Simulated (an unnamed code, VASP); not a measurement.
# PtS2: VASP beside the unnamed code

```
Pt S
1.0
     3.58596    0.00000    0.00000
    -1.79298    3.10554    0.00000
     0.00000    0.00000    4.63078
Pt S
1 2
Direct
  0.00000 0.00000 0.00000
  0.33333 0.66667 0.26034
  0.66667 0.33333 0.73966
```

Alike in both runs: functional PBE; dispersion D3(BJ); k mesh 21 × 21 × 14; occupations fermi-dirac, width 0.15 eV; no spin polarisation.

The unnamed code relaxed the structure, and its values are those at the end. VASP's run is a single point on that final structure, the one shown.

|  | VASP | unnamed code |
| --- | --- | --- |
| version | VASP 6.6.1 | unnamed code |
| potentials or method | VASP PAW PBE potentials, release 64 (Pt, S) | scalar-relativistic, plane waves, PAW |
| plane-wave cutoff (eV) | 500 | 420 |
| valence electrons in the cell | 22 | 30 |

|  | VASP | unnamed code | unnamed code less VASP |
| --- | --- | --- | --- |
| gap on the k mesh at the Fermi level (eV) | none | none | - |
| pressure (GPa) | -0.4 | 0.0 | +0.44 |
| rms of the force components (eV/Å) | 0.019 | 0.000 | -0.0189 |

A gap of «none» marks a metal or a gap that the smearing closes. VASP's potentials hold 22 valence electrons a cell and the unnamed code's 30, so a difference there can come from the potentials and not from the codes.

Spin-orbit coupling is off throughout.

How long it took:

|  | VASP | unnamed code |
| --- | --- | --- |
| wall time | not given | 41 s |
| run on | 1 core | 4 threads |
| processor | AMD EPYC 9755 | Arm Neoverse V2 |
| launch command | `mpirun -np 1 vasp_std > vasp.out` | `dft run input.yaml --threads 4 --pin off --max-ram 10240MiB --backend cpu --events-out ev --progress --plain --runs-dir out` |

Each time is that of a single run on a host shared with other jobs, which can slow it. The unnamed code's time covers its whole relaxation, of 6 steps. The unnamed code was a development build. These times show the scale of the cost.
